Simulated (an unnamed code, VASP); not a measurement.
# One calculation of BeZn3Te4, two programs

```
Be Zn Te
1.0
     6.04352   -0.01022   -0.01438
    -0.01022    5.97300   -0.00819
    -3.03100   -2.98957    6.05364
Be Zn Te
1 3 4
Direct
  0.01622 0.99170 0.99765
  0.74140 0.25213 0.50165
  0.24093 0.75741 0.50187
  0.51018 0.49997 0.01708
  0.65754 0.65974 0.76184
  0.10314 0.10618 0.75509
  0.34609 0.88577 0.23879
  0.88450 0.34711 0.22603
```

Change from the starting cell: cell x1, atoms moved at random (sigma 0.05 Å) and cell strained at random (1.5 %), then relaxed without symmetry.

Alike in both runs: task relaxation of cell and atoms; functional PBE; k mesh 4 × 4 × 4; occupations gaussian, width 0.1 eV; no spin polarisation.

```csv
,VASP,unnamed code
version,VASP 6.6.1,unnamed code
potentials or method,"VASP PAW PBE potentials, release 64 (Be, Zn, Te)","scalar-relativistic, plane waves, PAW"
plane-wave cutoff (eV),600,420
valence electrons in the cell,62,102
```

VASP gave:

- gap on the k mesh at the Fermi level, each at its own relaxed structure (eV): 1.60
- relaxed volume (Å³/atom): 27.66
- relaxed length of the cell vector where the two differ most in proportion (Å): 7.406

Problem. What did the unnamed code give for the same quantities?

Solution. gap on the k mesh at the Fermi level, each at its own relaxed structure (eV): 1.61; relaxed volume (Å³/atom): 27.62; relaxed length of the cell vector where the two differ most in proportion (Å): 7.396.

VASP's potentials hold 62 valence electrons a cell and the unnamed code's 102, so a difference there can come from the potentials and not from the codes.

Neither program's run includes spin-orbit coupling.

How long it took:

|  | VASP | unnamed code |
| --- | --- | --- |
| wall time | not given | 102 s |
| run on | 1 core | 1 thread |
| processor | virtual AMD Turin | Intel Xeon 6975P-C (Granite Rapids) |
| launch command | `mpirun -np 1 vasp_std > vasp.out` | `dft run input.yaml --threads 1 --pin off --max-ram 2560MiB --backend cpu --events-out ev --progress --plain --runs-dir out` |

Each run was timed once on a shared host, so it is rough. The unnamed code's time covers its whole relaxation, of 4 steps. The unnamed code was a development build. These times show the scale of the cost.
